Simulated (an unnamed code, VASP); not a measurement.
# One calculation of IrO2, two programs

INCAR

```
  PREC = Accurate
  ENCUT = 520
  EDIFF = 1E-8
  ISMEAR = -1
  SIGMA = 0.05
  LREAL = False
  LASPH = True
  NELM = 200
  ALGO = Normal
  ISIF = 2
  LWAVE = False
  LCHARG = False
  ISPIN = 2
  MAGMOM = 1 1 0 0 0 0
  LORBIT = 11
  LMAXMIX = 4
  GGA = CA
  LEFG = True
  NBANDS = 34
  GGA_COMPAT = False
  KPAR = 4
```

The input KPOINTS:

```
regular mesh
0
Gamma
  10 10 15
```

Contents of POSCAR:

```
IrO2
1.0
    4.4990000000      0.0000000000      0.0000000000
    0.0000000000      4.4990000000      0.0000000000
    0.0000000000      0.0000000000      3.1460000000
Ir O
2 4
Direct
    0.0000000000      0.0000000000      0.0000000000
    0.5000000000      0.5000000000      0.5000000000
    0.3079224718      0.3079224718      0.0000000000
    0.1920775282      0.8079224718      0.5000000000
    0.6920775282      0.6920775282      0.0000000000
    0.8079224718      0.1920775282      0.5000000000
```

Input for the unnamed code:

```yaml
crystal:
  lattice:
    - [4.499, 0.0, 0.0]
    - [0.0, 4.499, 0.0]
    - [0.0, 0.0, 3.146]
  atoms:
    - { symbol: Ir, position: [0.0, 0.0, 0.0], spin: 1.0 }
    - { symbol: Ir, position: [0.5, 0.5, 0.5], spin: 1.0 }
    - { symbol: O, position: [0.3079224718, 0.3079224718, 0.0] }
    - { symbol: O, position: [0.1920775282, 0.8079224718, 0.5] }
    - { symbol: O, position: [0.6920775282, 0.6920775282, 0.0] }
    - { symbol: O, position: [0.8079224718, 0.1920775282, 0.5] }
magnetization:
  spin_polarized: true
kpoints:
  mp_grid: { grid: [10, 10, 15] }
scf:
  occupations: { method: fermi_dirac, width: 0.05 }
hamiltonian:
  xc: lda
  pseudopotentials: { kind: paw }
output:
  forces: true
  stress: true
  populations: true
  efg:
    quadrupole_moments_barn: { Ir: 0.751, O: -0.02558 }
    contact_densities: true
```

Alike in both runs: task electric field gradients; functional LDA; k mesh 10 × 10 × 15; occupations fermi-dirac, width 0.05 eV; collinear spin.

|  | VASP | unnamed code |
| --- | --- | --- |
| version | VASP 6.6.1 | unnamed code |
| potentials or method | VASP PAW LDA potentials, release 64 (Ir, O) | plane-wave PAW, scalar-relativistic |
| plane-wave cutoff (eV) | 520 | 420 |
| valence electrons in the cell | 42 | 58 |

The unnamed code gave:

* pressure (GPa): -9.3
* traceless stress, the component that is largest in VASP (GPa): 0.31
* rms of the force components (eV/Å): 0.047
* net moment per atom (μB): 0.00
* size of Vzz on the site where it differs most (V/Å²): 121.9

Task: What did VASP give for the same quantities?

Result: Pressure (GPa): -5.8; traceless stress, the component that is largest in VASP (GPa): 1.07; rms of the force components (eV/Å): 0.039; net moment per atom (μB): 0.00; size of Vzz on the site where it differs most (V/Å²): 210.3.

LDA's correlation is that of Perdew and Zunger in VASP and of Perdew and Wang (1992) in the unnamed code. Atom by atom the forces differ by 0.008 eV/Å (rms over components). One of these differences is far larger than is usual between the two programs; its cause wasn't traced. VASP's potentials hold 42 valence electrons a cell and the unnamed code's 58, so a difference there can come from the potentials and not from the codes. The unnamed code's warnings: seeded moment not kept.

Spin-orbit coupling is off throughout.

Cost of the runs:

|  | unnamed code | VASP |
| --- | --- | --- |
| wall time | 27 s | not given |
| run on | 1 thread | 4 cores (one MPI rank each) |
| processor | Intel Xeon 6975P-C (Granite Rapids) | Intel Xeon Platinum 8488C (Sapphire Rapids) |
| launch command | `dft run input.yaml --threads 1 --pin off --max-ram 3072MiB --backend cpu --events-out ev --progress --plain --runs-dir out` | `mpirun -np 4 vasp_std > vasp.out` |

Each time is that of a single run on a shared host, so it is rough. A run may also have computed things that aren't shown. The unnamed code was a development build. These times show the scale of the cost.
